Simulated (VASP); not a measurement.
# Mg15NO16 (a cell with a defect) in VASP: settings compared

Aim: see how the results for Mg15NO16 (a cell with a defect) move with the level of theory and the settings. Levels: PBE, LDA. Tasks: single point.

Program: VASP 6.6.1. These are calculated values, not measurements. Logs are shortened: lines on timing, memory, paths and dates and some standing lists are left out, and cuts for length are marked.

## (1) The cell of the first run

The cell holds a defect, 32 atoms: a = 7.369 Å, b = 7.369 Å, c = 7.369 Å, α = 109.47°, β = 109.47°, γ = 109.47°.

## (2) Single point, PBE

Contents of INCAR:

```
  PREC = Accurate
  ENCUT = 520
  EDIFF = 1E-6
  ISMEAR = -1
  SIGMA = 0.01
  LREAL = Auto
  LASPH = True
  NELM = 120
  ALGO = Normal
  ISIF = 2
  LWAVE = False
  LCHARG = False
  GGA = PE
  NBANDS = 88
  NELECT = 128.0
  GGA_COMPAT = False
```

Contents of KPOINTS:

```
Automatic mesh
0
Gamma
  1 1 1
```

Contents of POSCAR:

```
Mg15NO16
1.0
   -4.2543812303      4.2543812303      4.2543812303
    4.2543812303     -4.2543812303      4.2543812303
    4.2543812303      4.2543812303     -4.2543812303
Mg N O
15 1 16
Direct
    0.0082997549     -0.0084608802     -0.0169504397
    0.0084368959      0.2326871176      0.7419568441
   -0.0143504218      0.4989081381      0.5245171982
   -0.0142680349      0.7740985008      0.2492746842
    0.2494954410      0.0104029385      0.7609466031
    0.2747430913      0.2578711601      0.5157488181
    0.2747404442      0.7653532877      0.0083671144
    0.5157864979      0.0064047174      0.4904894619
    0.4895795584      0.2592960312      0.2494932878
    0.4894093215      0.4990618975      0.0096729087
    0.5158045739      0.7400540318      0.7568071269
    0.7380759711     -0.0123563931      0.2494738078
    0.7105691603      0.2238024279     -0.0257301797
    0.7380898016      0.4990118863      0.7381914763
    0.7292466895      0.7387967441      0.4892843797
    0.1277670417      0.4992579290      0.2492351788
    0.0093902699      0.0043512872      0.4975285993
    0.0525349430      0.3174636660      0.2491647755
    0.0523605703      0.4992968961      0.0673896988
    0.0092679063      0.7471081607      0.7547551746
    0.2479893640     -0.0028965596      0.2494359167
    0.2491062761      0.2371906544     -0.0124035975
    0.2479508467      0.4989902951      0.7475029151
    0.2346972445      0.6810305113      0.4310751060
    0.5039060882     -0.0064370243     -0.0078649749
    0.5039384952      0.2416455901      0.7439741004
    0.5110635025      0.4989891928      0.5113150327
    0.5110350593      0.7608352747      0.2494457062
    0.7498023127      0.0008716502      0.7512695027
    0.7612101067      0.2508172999      0.5066159402
    0.7643514767      0.4990264989      0.2493286175
    0.7612639585      0.7563861868      0.0013002594
```

Potentials or basis: VASP PAW PBE potentials, release 64 (Mg, N, O).

Command:

```bash
> cat potpaw_PBE.64/Mg/POTCAR potpaw_PBE.64/N/POTCAR potpaw_PBE.64/O/POTCAR > POTCAR
> mpirun -np 1 vasp_gam > vasp.out
```

OUTCAR:

```text
PREC = Accurate
   ENCUT = 520
   EDIFF = 1E-6
   ISMEAR = -1
   LREAL = Auto
   LASPH = True
   NELM = 120
   ISIF = 2
   GGA = PE
   NELECT = 128.0

 ion  position               nearest neighbor table
   1  0.008  0.992  0.983-  20 2.02  22 2.05  29 2.13  32 2.13  21 2.14  18 2.37   5 2.79   2 2.90
                             9 2.90   4 2.93  11 2.97   7 2.97  14 2.97  15 2.98  13 3.20   6 3.21
   2  0.008  0.233  0.742-  17 2.02  22 2.05  29 2.13  30 2.13  23 2.13  19 2.37   5 2.79   1 2.90
                            10 2.90   3 2.93   6 2.97  12 2.97   8 2.97  15 2.98  13 3.20   7 3.20
   3  0.986  0.499  0.525-  30 1.94  20 1.94  23 2.08  31 2.14  18 2.33  24 2.34  16 2.57  14 2.78
                             2 2.93   7 2.93   9 2.99  15 2.99  12 3.08   5 3.08   6 3.20  11 3.20
   4  0.986  0.774  0.249-  32 1.94  17 1.94  21 2.08  31 2.14  19 2.33  24 2.33  16 2.57  12 2.78
                             1 2.93   6 2.93  10 2.99  15 3.00  14 3.08   5 3.08   7 3.20   8 3.20
   5  0.249  0.010  0.761-  22 1.93  20 2.12  17 2.12  25 2.14  26 2.15  24 2.74  13 2.78   1 2.79
                             2 2.79   9 2.94  10 2.94   7 2.97   6 2.97   3 3.08   4 3.08  15 3.13
   6  0.275  0.258  0.516-  26 2.02  27 2.05  23 2.13  17 2.13  21 2.13  18 2.38  14 2.79  11 2.90
                             9 2.90   4 2.93   8 2.97   2 2.97   5 2.97  10 2.98   3 3.20   1 3.21
   7  0.275  0.765  0.008-  25 2.02  28 2.05  21 2.13  20 2.13  23 2.14  19 2.37  12 2.79   8 2.90
                            10 2.90   3 2.93   5 2.97  11 2.97   1 2.97   9 2.98   4 3.20   2 3.20
   8  0.516  0.006  0.490-  30 2.02  28 2.05  21 2.13  26 2.13  29 2.13  24 2.37  12 2.79   7 2.90
                            15 2.90  13 2.93   6 2.97   2 2.97  14 2.97   9 2.98   4 3.20  11 3.20
   9  0.490  0.259  0.249-  27 2.05  22 2.05  21 2.15  31 2.20  30 2.29  25 2.29  15 2.88  10 2.89
[... 16 lines left out ...]
  19  0.052  0.499  0.067-  16 1.27   4 2.33  13 2.33   7 2.37   2 2.37  14 2.74
  20  0.009  0.747  0.755-   3 1.94   1 2.02   5 2.12   7 2.13  14 2.15  15 2.29
  21  0.248  0.997  0.249-   4 2.08   8 2.13   7 2.13   6 2.13   1 2.14   9 2.15
  22  0.249  0.237  0.988-   5 1.93   2 2.05   1 2.05  10 2.05   9 2.05
  23  0.248  0.499  0.748-   3 2.08  11 2.13   6 2.13   2 2.13   7 2.14  10 2.15
  24  0.235  0.681  0.431-  16 1.27   4 2.33   3 2.34   8 2.37  11 2.37   5 2.74
  25  0.504  0.994  0.992-  13 1.94   7 2.02  12 2.12  11 2.13   5 2.14   9 2.29
  26  0.504  0.242  0.744-  13 1.94   6 2.02  14 2.12   8 2.13   5 2.15  10 2.29
  27  0.511  0.499  0.511-  14 1.93  11 2.05   6 2.05  15 2.05   9 2.05
  28  0.511  0.761  0.249-  12 1.93  10 2.05   8 2.05   7 2.05  15 2.05
  29  0.750  0.001  0.751-  13 2.08   1 2.13   2 2.13   8 2.13  11 2.14  15 2.15
  30  0.761  0.251  0.507-   3 1.94   8 2.02  12 2.12   2 2.13  14 2.15   9 2.29
  31  0.764  0.499  0.249-   4 2.14  13 2.14   3 2.14  10 2.20   9 2.20  15 2.20
  32  0.761  0.756  0.001-   4 1.94  11 2.02  14 2.12   1 2.13  12 2.15  10 2.29

  LATTYP: Found a body centered cubic cell.
 ALAT       =     8.5087624606

  Lattice vectors:

 A1 = (  -4.2543812303,   4.2543812303,   4.2543812303)
 A2 = (   4.2543812303,  -4.2543812303,   4.2543812303)
 A3 = (   4.2543812303,   4.2543812303,  -4.2543812303)

Analysis of symmetry for initial positions (statically):
=====================================================================
 Subroutine PRICEL returns:
 Original cell was already a primitive cell.

 Routine SETGRP: Setting up the symmetry group for a
 body centered cubic supercell.

 Subroutine GETGRP returns: Found  1 space group operations
 (whereof  1 operations were pure point group operations)
 out of a pool of 48 trial point group operations.

The static configuration has the point symmetry C_1 .

Analysis of symmetry for dynamics (positions and initial velocities):
=====================================================================
 Subroutine PRICEL returns:
 Original cell was already a primitive cell.

[... 43 lines left out ...]
   TEBEG  =    0.0;   TEEND  =   0.0 temperature during run
   PSTRESS=    0.0 pullay stress
   NELECT =     128.0000    total number of electrons
   NUPDOWN=      -1.0000    fix difference up-down
   EMIN   =  10.00;   EMAX   =-10.00  energy-range for DOS
   EFERMI =   0.00;   METHOD = LEGACY
   ISMEAR =    -1;   SIGMA  =   0.01  broadening in eV -4-tet -1-fermi 0-gaus
   EFERMI_NEDOS =   21; number of points for ismear=-14 and -15
   IALGO  =     38    algorithm
   IMIX   =      4    mixing-type and parameters
     AMIX     =   0.40;   BMIX     =  1.00
     AMIX_MAG =   1.60;   BMIX_MAG =  1.00
  volume/ion in A,a.u.               =       9.63        64.96
  Fermi-wavevector in a.u.,A,eV,Ry     =   1.221673  2.308628 20.306500  1.492486
  Thomas-Fermi vector in A             =   2.356847
   LORBIT       =      0    0 simple, 1 ext, 2 COOP (PROOUT), +10 PAW based schemes
   GGA     = PE    functional components
   LHFCALC =     F    Hartree Fock is set to
   AEXX    =    0.0000 exact exchange contribution
   IVDW    =     0    specifies the selected vdW correction
   LEPSILON=     F    determine dielectric tensor
   LRPA    =     F    only Hartree local field effects (RPA)
 non-spin polarized calculation
  energy-cutoff  :      520.00
  volume of cell :      308.01
 maximum number of plane-waves:      4196
 NGX is ok and might be reduce to    54
   NGX = 27   NGY = 27   NGZ = 27

 number of electron     128.0000005 magnetization

 Free energy of the ion-electron system (eV)
  ---------------------------------------------------
  ext. energy  EPLUGINS =         0.00000000
  ---------------------------------------------------
  free energy    TOTEN  =      -197.89772267 eV

  energy without entropy =     -197.89772267  energy(sigma->0) =     -197.89772267

 E-fermi :   3.4582     XC(G=0): -10.6992

 val. band max:        3.1238384252   @ k =   0.0000   0.0000   0.0000
 cond. band min:       3.9863304558   @ k =   0.0000   0.0000   0.0000
 fundamental gap:      0.8624920306
 Fermi energy:         3.4581698660

 k-point     1 :       0.0000    0.0000    0.0000
  band No.  band energies     occupation
      1     -24.7908      2.00000
      2     -19.4168      2.00000
      3     -19.4097      2.00000
      4     -13.7657      2.00000
      5     -13.0278      2.00000
      6     -13.0021      2.00000
[... 68 lines left out ...]
     75      11.9299      0.00000
     76      11.9348      0.00000
 [bands above 76 left out]

------------------------ aborting loop because EDIFF is reached ----------------------------------------

  FORCE on cell =-STRESS in cart. coord.  units (eV):
  Direction    XX          YY          ZZ          XY          YZ          ZX
  --------------------------------------------------------------------------------------
  -------------------------------------------------------------------------------------
  Total      -13.5642187    -13.5896416    -13.5437705     -0.1960888      0.1854211     -0.1723023
  in kB      -70.5563594    -70.6886002    -70.4499950     -1.0199860      0.9644963     -0.8962566
  external PRESSURE =     -70.5649848 kB  Pullay stress =       0.0000000 kB

 VOLUME and BASIS-vectors are now :
 -----------------------------------------------------------------------------
  energy-cutoff  :      520.00
  volume of cell :      308.01
      direct lattice vectors                 reciprocal lattice vectors
    -4.254381230  4.254381230  4.254381230     0.000000000  0.117525904  0.117525904
     4.254381230 -4.254381230  4.254381230     0.117525904  0.000000000  0.117525904
     4.254381230  4.254381230 -4.254381230     0.117525904  0.117525904  0.000000000

 POSITION                                       TOTAL-FORCE (eV/Angst)
 -----------------------------------------------------------------------------------
      8.36534     -0.00081      0.07143         0.021454      0.014096      0.007681
      4.11061      2.20252     -2.13073         0.021837      0.000653      0.006737
      0.16071      4.30228      4.08438        -0.038645     -0.012363      0.052784
      0.16014      1.96088      6.42648        -0.028422      0.044489     -0.013334
      2.22017      4.25455     -2.13165        -0.045866     -0.009983     -0.000387
      2.12241      2.26597      0.07175        -0.015599     -0.020378      0.000067
[... 24 lines left out ...]
     -0.06805      2.18953      4.31415         0.062921     -0.056007     -0.067071
     -0.01522      0.02628      6.45113         0.014618     -0.027399     -0.010380
 -----------------------------------------------------------------------------------
    total drift:                                0.010750      0.000196     -0.004760

  FREE ENERGIE OF THE ION-ELECTRON SYSTEM (eV)
  ---------------------------------------------------
  free  energy   TOTEN  =      -197.8977226731 eV

  energy  without entropy=     -197.8977226731  energy(sigma->0) =     -197.89772267
```

It took 83 s on 1 thread of Intel Xeon 8481C, shared host; peak memory 0.39 GiB.

Results:

- Free energy: -197.8977 eV
- Largest force: 0.518 eV/Å

Forces on the atoms (eV/Å):
```
Mg   0.021  0.014  0.008
Mg   0.022  0.001  0.007
Mg  -0.039 -0.012  0.053
Mg  -0.028  0.044 -0.013
Mg  -0.046 -0.010  0.000
Mg  -0.016 -0.020  0.000
Mg  -0.012 -0.002 -0.022
Mg   0.000  0.014 -0.021
Mg  -0.017  0.011 -0.011
Mg  -0.020 -0.001  0.016
Mg   0.002 -0.023  0.013
Mg  -0.001 -0.001  0.038
Mg   0.009  0.039  0.045
Mg  -0.001  0.038 -0.001
Mg   0.002  0.016  0.022
N   -0.230  0.220  0.230
O    0.026 -0.016 -0.004
O   -0.140  0.149 -0.476
O   -0.139 -0.454  0.137
O    0.022 -0.002 -0.016
O    0.015 -0.021  0.062
O   -0.016 -0.022 -0.023
O    0.014  0.055 -0.014
O    0.469  0.139  0.133
O    0.007 -0.013 -0.023
O    0.013 -0.024 -0.014
O    0.026  0.016 -0.027
O    0.024 -0.027  0.019
O   -0.061 -0.013 -0.013
O    0.015 -0.008 -0.027
O    0.063 -0.056 -0.067
O    0.015 -0.027 -0.010
```

Caveat: the k points lie up to 1.04 Å⁻¹ apart, too coarse for converged energies, forces and pressures; the cell carries a net charge on a neutralising background, which shifts energy and pressure; the cell is charged against a uniform background, so pressure and absolute levels hang on convention.

## (3) Single point, PBE, collinear spin, ferromagnetic start

Contents of INCAR:

```
PREC = Accurate
ENCUT = 520
EDIFF = 1E-6
ISMEAR = -1
SIGMA = 0.01
LREAL = Auto
LASPH = T
NELM = 200
ALGO = Normal
ISIF = 2
LWAVE = F
LCHARG = T
ISPIN = 2
MAGMOM = 0 0 0 0 0 0 0 0 0 0 0 0 0 0 0 0.28 0.01 0.01 0.1 0.01 0 0.1 0.05 0.01 0.01 0.01 0.01 0.1 0 0.01 0 0.01
LORBIT = 11
NUPDOWN = 1.0
GGA = PE
LELF = T
LVHAR = T
NBANDS = 92
NELECT = 129.0
GGA_COMPAT = F
```

Contents of KPOINTS:

```
regular mesh
0
Gamma
  1 1 1
```

Contents of POSCAR:

```
Mg15NO16
1.0
   -4.2543812303      4.2543812303      4.2543812303
    4.2543812303     -4.2543812303      4.2543812303
    4.2543812303      4.2543812303     -4.2543812303
Mg N O
15 1 16
Direct
   -0.0113666798     -0.0031976285      0.0091179338
   -0.0160403422      0.2332411985      0.7214577596
    0.0111039400      0.5000765373      0.4897673601
    0.0097163895      0.7622533113      0.2713054101
    0.2508390845     -0.0091653748      0.7414924691
    0.2508010737      0.2603499404      0.4897583059
    0.2508089935      0.7669035846     -0.0117305393
    0.4919292450      0.0033818323      0.5124014284
    0.5130088952      0.2589827828      0.2713233458
    0.5176584981      0.5000912476     -0.0116966567
    0.4905168837      0.7397718930      0.7294650286
    0.7601178745      0.0093949702      0.2507803905
    0.7475451991      0.2379079361      0.0091215273
    0.7415253266      0.5001043428      0.7415033550
    0.7540909658      0.7411713566      0.5123890719
    0.2507743382      0.5000455969      0.1501473743
   -0.0069319696     -0.0050036690      0.5044998655
   -0.0131595994      0.2360898140      0.2487269260
    0.0630195128      0.5000642566      0.0354889505
    0.0034808544      0.7578614173      0.7622606363
    0.2508128296      0.0001257918      0.2497815861
    0.2507883309      0.3122775315      0.0355448364
    0.2508089204      0.5000672622      0.7528834688
    0.2508241527      0.7641118471      0.5127182185
    0.4981685766      0.0051792680      0.0096187328
    0.5085926192      0.2527674349      0.7622697199
    0.5148078950      0.5000673063      0.5127371307
    0.4385450922      0.6878169318      0.2232928806
    0.7507446588      0.0000125758      0.7497092477
    0.7457386909      0.2423661513      0.5045295072
    0.7508972345      0.5000864181      0.2497952613
    0.7559075091      0.7474357351      0.0096340433
```

Potentials or basis: VASP PAW PBE potentials, release 64 (Mg, N, O).

Command:

```bash
> cat potpaw_PBE.64/Mg/POTCAR potpaw_PBE.64/N/POTCAR potpaw_PBE.64/O/POTCAR > POTCAR
> mpirun -np 1 vasp_gam > vasp.out
```

Wall time 3.1 min (1 thread of Intel Xeon 8481C, shared host); peak memory 0.54 GiB.

It converged, with:

| Item | Value |
| --- | --- |
| Free energy | -194.6136 eV |
| Largest force | 0.326 eV/Å |
| Net moment | 1.00 μB per cell |
| Site moments | Mg +0.00, -0.00 (each value once); N +0.35; O +0.01, +0.11, +0.00, +0.04 (each value once) μB |
| Valence electrons inside the program's atomic spheres | Mg 0.38, 0.41, 0.36, 0.40 (each value once); N 3.62; O 5.08, 5.10, 5.06, 5.07, 5.05 (each value once) |

Forces on the atoms (eV/Å):
```
Mg  -0.002  0.003 -0.031
Mg  -0.032 -0.030 -0.023
Mg   0.006 -0.025 -0.004
Mg   0.032 -0.001  0.000
Mg  -0.019  0.006 -0.006
Mg  -0.026  0.006 -0.005
Mg   0.024 -0.030  0.031
Mg   0.031  0.003  0.000
Mg  -0.001  0.033 -0.002
Mg  -0.030  0.024  0.030
Mg   0.007  0.004  0.027
Mg   0.004  0.006  0.018
Mg   0.001 -0.001 -0.032
Mg   0.004 -0.018 -0.004
Mg   0.002  0.034  0.001
N    0.190  0.189 -0.186
O   -0.002 -0.017 -0.008
O   -0.024 -0.025 -0.027
O    0.043 -0.249 -0.045
O    0.008 -0.001  0.015
O    0.038  0.000 -0.004
O   -0.248  0.040 -0.041
O   -0.029 -0.028  0.030
O    0.026 -0.021  0.022
O    0.008 -0.016  0.004
O   -0.002  0.008  0.016
O   -0.024  0.026  0.025
O    0.041  0.042  0.248
O    0.004  0.000 -0.038
O   -0.018 -0.001 -0.009
O    0.004  0.033 -0.005
O   -0.018  0.006  0.004
```

Caveat: the k points lie up to 1.04 Å⁻¹ apart, too coarse for converged energies, forces and pressures; the cell carries a net charge on a neutralising background, which shifts energy and pressure; the cell is charged against a uniform background, so pressure and absolute levels hang on convention; the total moment is fixed, so each spin has its own Fermi level and the state may be an excited one.

## (4) Single point, LDA

Contents of INCAR:

```
ALGO = Normal
EDIFF = 1E-6
ENCUT = 520
GGA_COMPAT = False
ISIF = 2
ISMEAR = -1
LASPH = True
LCHARG = False
LREAL = Auto
LWAVE = False
NBANDS = 88
NELECT = 128.0
NELM = 120
PREC = Accurate
SIGMA = 0.01
```

Contents of KPOINTS:

```
Automatic mesh
0
Gamma
  1 1 1
  0.25 0.25 0.25
```

Contents of POSCAR:

```
Mg15NO16
1.0
   -4.2543812303      4.2543812303      4.2543812303
    4.2543812303     -4.2543812303      4.2543812303
    4.2543812303      4.2543812303     -4.2543812303
Mg N O
15 1 16
Direct
    0.0082997549     -0.0084608802     -0.0169504397
    0.0084368959      0.2326871176      0.7419568441
   -0.0143504218      0.4989081381      0.5245171982
   -0.0142680349      0.7740985008      0.2492746842
    0.2494954410      0.0104029385      0.7609466031
    0.2747430913      0.2578711601      0.5157488181
    0.2747404442      0.7653532877      0.0083671144
    0.5157864979      0.0064047174      0.4904894619
    0.4895795584      0.2592960312      0.2494932878
    0.4894093215      0.4990618975      0.0096729087
    0.5158045739      0.7400540318      0.7568071269
    0.7380759711     -0.0123563931      0.2494738078
    0.7105691603      0.2238024279     -0.0257301797
    0.7380898016      0.4990118863      0.7381914763
    0.7292466895      0.7387967441      0.4892843797
    0.1277670417      0.4992579290      0.2492351788
    0.0093902699      0.0043512872      0.4975285993
    0.0525349430      0.3174636660      0.2491647755
    0.0523605703      0.4992968961      0.0673896988
    0.0092679063      0.7471081607      0.7547551746
    0.2479893640     -0.0028965596      0.2494359167
    0.2491062761      0.2371906544     -0.0124035975
    0.2479508467      0.4989902951      0.7475029151
    0.2346972445      0.6810305113      0.4310751060
    0.5039060882     -0.0064370243     -0.0078649749
    0.5039384952      0.2416455901      0.7439741004
    0.5110635025      0.4989891928      0.5113150327
    0.5110350593      0.7608352747      0.2494457062
    0.7498023127      0.0008716502      0.7512695027
    0.7612101067      0.2508172999      0.5066159402
    0.7643514767      0.4990264989      0.2493286175
    0.7612639585      0.7563861868      0.0013002594
```

Potentials or basis: VASP PAW LDA potentials, release 64 (Mg, N, O).

Command:

```bash
> cat potpaw_LDA.64/Mg/POTCAR potpaw_LDA.64/N/POTCAR potpaw_LDA.64/O/POTCAR > POTCAR
> mpirun -np 1 vasp_std > vasp.out
```

It took 2.1 min on 1 thread of Intel Xeon (Emerald Rapids), shared host; peak memory 0.33 GiB.

It converged, with:

```
Free energy   : -221.8426 eV
Largest force : 0.317 eV/Å
```

Forces on the atoms (eV/Å):
```
Mg  -0.082  0.013  0.041
Mg  -0.082  0.035  0.007
Mg   0.086  0.037 -0.074
Mg   0.095 -0.080  0.037
Mg   0.154 -0.012 -0.003
Mg  -0.014  0.083  0.035
Mg  -0.011  0.032  0.081
Mg  -0.034  0.013  0.081
Mg   0.054 -0.059 -0.029
Mg   0.051 -0.020 -0.055
Mg  -0.033  0.080  0.013
Mg   0.001 -0.004 -0.163
Mg  -0.039 -0.085 -0.080
Mg   0.001 -0.164 -0.004
Mg   0.021 -0.054 -0.049
N    0.018 -0.027 -0.019
O    0.001  0.004  0.017
O    0.113 -0.107  0.253
O    0.115  0.272 -0.116
O   -0.003  0.019  0.006
O    0.001 -0.003  0.002
O   -0.132 -0.024 -0.027
O   -0.002 -0.004  0.004
O   -0.261 -0.118 -0.121
O   -0.014  0.008  0.006
O   -0.010  0.002  0.007
O    0.027  0.133 -0.032
O    0.023 -0.031  0.135
O   -0.002  0.003  0.001
O   -0.004  0.015  0.004
O   -0.032  0.038  0.028
O   -0.007  0.002  0.014
```

Levels at points of the mesh, in eV from the Fermi level:
```
           k point  band 62  band 63  band 64  band 65  band 66  band 67
(0.25, 0.25, 0.25)    -0.61    -0.37    -0.37     0.43     4.51     5.19
```

Caveat: the k points lie up to 1.04 Å⁻¹ apart, too coarse for converged energies, forces and pressures; the cell carries a net charge on a neutralising background, which shifts energy and pressure; the cell is charged against a uniform background, so pressure and absolute levels hang on convention.
